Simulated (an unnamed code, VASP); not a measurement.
## LaAl2N3: VASP beside the unnamed code

File POSCAR:

```
LaAl2N3
1.0
   -1.7083312052      1.7083312052      6.3673013763
    1.7083312052     -1.7083312052      6.3673013763
    1.7083312052      1.7083312052     -6.3673013763
La N Al
1 3 2
Direct
    0.0000000000      0.0000000000      0.0000000000
    0.8162460486      0.8162460486      0.0000000000
    0.1837539514      0.1837539514      0.0000000000
    0.5000000000      0.5000000000      0.0000000000
    0.3275977171      0.3275977171      0.0000000000
    0.6724022829      0.6724022829      0.0000000000
```

The input INCAR.step1:

```
ALGO = Normal
EDIFF = 1E-4
ENCUT = 520
GGA = PE
ISMEAR = -1
LASPH = T
LCHARG = F
LREAL = F
LWAVE = T
NBANDS = 25
NELM = 100
PREC = Accurate
SIGMA = 0.02
```

The input INCAR.step2:

```
ALGO = Normal
EDIFF = 1E-7
ENCUT = 520
ISIF = 2
ISMEAR = -1
ISTART = 1
LASPH = T
LCHARG = T
LELF = T
LMIXTAU = T
LREAL = F
LVHAR = T
LWAVE = F
METAGGA = R2SCAN
NBANDS = 25
NELM = 100
PREC = Accurate
SIGMA = 0.02
```

The input KPOINTS:

```
k-points
0
Gamma
  8 8 8
```

Input for the unnamed code:

```yaml
crystal:
  lattice:
    - [-1.7083312052, 1.7083312052, 6.3673013763]
    - [1.7083312052, -1.7083312052, 6.3673013763]
    - [1.7083312052, 1.7083312052, -6.3673013763]
  atoms:
    - { symbol: La, position: [0.0, 0.0, 0.0] }
    - { symbol: "N", position: [0.8162460486, 0.8162460486, 0.0] }
    - { symbol: Al, position: [0.3275977171, 0.3275977171, 0.0] }
    - { symbol: "N", position: [0.1837539514, 0.1837539514, 0.0] }
    - { symbol: Al, position: [0.6724022829, 0.6724022829, 0.0] }
    - { symbol: "N", position: [0.5, 0.5, 0.0] }
kpoints:
  mp_grid: { grid: [8, 8, 8] }
hamiltonian:
  xc: r2scan
scf:
  occupations: { method: fermi_dirac, width: 0.02 }
  n_extra_bands: 5
output:
  forces: true
  stress: true
  eigenvalues: true
```

Alike in both runs: task single point; functional r2SCAN; k mesh 8 × 8 × 8; occupations fermi-dirac, width 0.02 eV; no spin polarisation.

|  | VASP | unnamed code |
| --- | --- | --- |
| version | VASP 6.6.1 | unnamed code |
| potentials or method | VASP PAW PBE potentials, release 64 (La, N, Al) | plane waves, PAW |
| plane-wave cutoff (eV) | 520 | 500 |
| valence electrons in the cell | 32 | 32 |

```tsv
	VASP	unnamed code	unnamed code less VASP
pressure (GPa)	5.0	5.6	+0.57
rms of the force components (eV/Å)	0.106	0.087	-0.0187
```

VASP's potentials were made for PBE, not for r2SCAN. With one functional, cell and mesh, what is left measures potentials, basis and numerics.

Neither program's run includes spin-orbit coupling.

Run times:

- unnamed code: 6.2 s of wall time on 2 threads of an Arm Neoverse V2, started by `dft run input.yaml --threads 2 --pin off --max-ram 3686MiB --backend cpu --events-out ev --progress --plain --runs-dir out`.

Each run was timed once on a host shared with other jobs, which can slow it. A run may also have computed things that aren't shown. The unnamed code was a development build. These times show the scale of the cost.
